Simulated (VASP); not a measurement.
Crystal: Sn.

```xyz
1
Lattice="-1.9129 1.9129 1.9129 1.9129 -1.9129 1.9129 1.9129 1.9129 -1.9129" Properties=species:S:1:pos:R:3 pbc="T T T"
Sn    0.0000    0.0000    0.0000
```

This isn't the form of Sn at room conditions, which is tetragonal (white tin).

* Program: VASP 6.6.1
* Task: relaxation of cell and atoms
* Functional: LDA
* Potentials or basis: VASP PAW LDA potentials, release 64 (Sn_d)
* Cutoff: 500 eV
* k mesh: 14 × 14 × 14
* Occupations: fermi-dirac, width 0.08 eV
* Spin: no spin polarisation

At the start: pressure -4.6 GPa; volume 28.00 Å³/atom.

**Question.** Where does the relaxation end?

**Answer.** Over 3 steps the energy falls by 39.4 meV/atom and the volume is 25.47 Å³/atom (-9.0 %); space group Im-3m (No. 229, to 0.1 Å) before and after.

The path:
```tsv
step	energy change (eV)	largest force (eV/Å)	pressure (GPa)	volume (Å³)
1	0.0000	0.0000	-4.60	28.00
2	-0.0366	0.0000	1.52	24.86
3	-0.0394	0.0000	0.00	25.47
```

Final structure:
```yaml
crystal:
  lattice:
    - [-1.85345, 1.85345, 1.85345]
    - [1.85345, -1.85345, 1.85345]
    - [1.85345, 1.85345, -1.85345]
  atoms:
    - { symbol: Sn, position: [0.00000, 0.00000, 0.00000] }
```

The LDA cell relaxation behind this took 27 s of wall time on one MPI rank of Intel Xeon 8481C. Launch command: `mpirun -np 1 vasp_std > vasp.out`. The host was shared, so the time is rough.
